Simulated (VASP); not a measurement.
Write the native input for VASP 6.6.1 that does the following.

| Item | Value |
| --- | --- |
| Task | single point |
| Functional | PBE |
| Dispersion | D3(BJ) |
| Potentials or basis | VASP PAW PBE potentials, release 64 (O) |
| Cutoff | 520 eV |
| k mesh | 1 × 1 × 1 |
| Occupations | fermi-dirac, width 0.05 eV |
| Spin | collinear spin, ferromagnetic start |
| Starting moments | [1.0, 1.0, 1.0, 1.0, 1.0, 1.0, 1.0, 1.0, 1.0, 1.0, 1.0, 1.0, 1.0, 1.0, 1.0, 1.0, 1.0, 1.0, 1.0, 1.0] μB |
| Dipole correction | no |
| Further INCAR settings | ALGO = Normal; EDIFF = 1e-06; NBANDS = 80 |

The structure of O lies in POSCAR:

```
O
1.0
    6.4473380000      0.0000000000      0.0000000000
    0.0000000000      6.2977710000      0.0000000000
    0.0000000000      0.0000000000      7.2141540000
O
20
Direct
    0.1509149978      1.0170900149      0.5257719755
    0.3018144853      1.0133426573      0.6274193759
    0.7136898981      0.9055902477      0.3913556600
    0.5383307033      0.8304207949      0.3944329439
    0.8703281882      0.3250197570      0.1585217061
    0.9657008831      0.1885111415      0.2373805716
    0.7354973479      0.4975411141      0.6090111190
    0.7032359712      0.3262106545      0.5477703969
    0.4204215755      0.0289943855      0.9629126298
    0.5026415553     -0.1190262396      1.0462072199
   -0.0726656490      0.7513293195      1.0464567294
    0.0593423208      0.7941381165      1.1596924601
    0.3826075196      0.2612035274      0.2830408112
    0.4735132546      0.4218476664      0.2436044476
    0.1488986617      0.4919359564      0.5965772286
    0.1245475264      0.6076435615      0.4596658181
    0.8627281523      0.0653246998      0.8216209413
    0.7683946460     -0.0853000212      0.7528949340
    0.3631421216      0.5735362559      0.8670871179
    0.4279750806      0.3921546211      0.8663385894
```

The input as run:

INCAR

```
  PREC = Accurate
  ENCUT = 520
  EDIFF = 1E-6
  ISMEAR = -1
  SIGMA = 0.05
  LREAL = F
  LASPH = T
  NELM = 200
  ALGO = Normal
  ISIF = 2
  LWAVE = F
  LCHARG = F
  ISPIN = 2
  MAGMOM = 1 1 1 1 1 1 1 1 1 1 1 1 1 1 1 1 1 1 1 1
  LORBIT = 11
  GGA = PE
  IVDW = 12
  NBANDS = 80
  GGA_COMPAT = F
```

KPOINTS

```
regular mesh
0
Gamma
  1 1 1
```

Potentials or basis: VASP PAW PBE potentials, release 64 (O).

Launch:

```console
$ cat potpaw_PBE.64/O/POTCAR > POTCAR
$ mpirun -np 1 vasp_gam > vasp.out
```

It gave:

| Property | Result |
| --- | --- |
| Pressure | 7.2 GPa |
| Largest force | 4.054 eV/Å |
| Net moment | 20.00 μB per cell |
| Site moments | O +0.82, +0.81, +0.80 (each value once) μB |
| Valence electrons inside the program's atomic spheres | O 4.92, 4.91, 4.95, 4.97, 4.98, 4.93, 4.94, 4.89, 4.90 (each value once) |
| Dispersion energy per atom | -0.055 eV |

Caveat: the k points lie up to 1.00 Å⁻¹ apart, too coarse for converged energies, forces and pressures; the standard files for N, O and F lose accuracy on very short bonds; the atoms stand as in a frame of molecular dynamics.

Wall time 52 s on 1 thread of Intel Xeon 8481C, on a shared host, peak memory 0.42 GiB.
